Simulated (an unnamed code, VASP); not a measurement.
GaSb2: VASP beside the unnamed code

```xyz
6
Lattice="5.9517 0.0000 0.0000 0.0000 5.9517 0.0000 0.0000 0.0000 5.9517" Properties=species:S:1:pos:R:3 pbc="T T T"
Ga    0.0000    0.0000    0.0000
Ga    2.9758    2.9758    2.9758
Sb    1.4879    1.4879    1.4879
Sb    1.4879    4.4638    4.4638
Sb    4.4638    4.4638    1.4879
Sb    4.4638    1.4879    4.4638
```

Alike in both runs: functional PBE; k mesh 4 × 4 × 4; occupations gaussian, width 0.1 eV; no spin polarisation.

The unnamed code relaxed the structure, and its values are those at the end. VASP's run is a single point on that final structure, the one shown.

|  | VASP | unnamed code |
| --- | --- | --- |
| version | VASP 6.6.1 | unnamed code |
| potentials or method | VASP PAW PBE potentials, release 64 (Ga_d, Sb) | scalar-relativistic, plane waves, PAW |
| plane-wave cutoff (eV) | 520 | 420 |
| valence electrons in the cell | 46 | 86 |

|  | VASP | unnamed code | unnamed code less VASP |
| --- | --- | --- | --- |
| gap on the k mesh at the Fermi level (eV) | none | none | - |
| pressure (GPa) | 0.1 | 0.1 | -0.01 |

A gap of «none» marks a metal or a gap that the smearing closes. VASP's potentials hold 46 valence electrons a cell and the unnamed code's 86, so a difference there can come from the potentials and not from the codes.

Neither program's run includes spin-orbit coupling.

Run times:

- unnamed code: 20 s of wall time on 1 thread of an Intel Xeon 6975P-C (Granite Rapids), started by `dft run input.yaml --threads 1 --pin off --max-ram 2560MiB --backend cpu --events-out ev --progress --plain --runs-dir out`.

Each time is that of a single run on a host shared with other jobs, which can slow it. The unnamed code's time covers its whole relaxation, of 5 steps. The unnamed code was a development build.
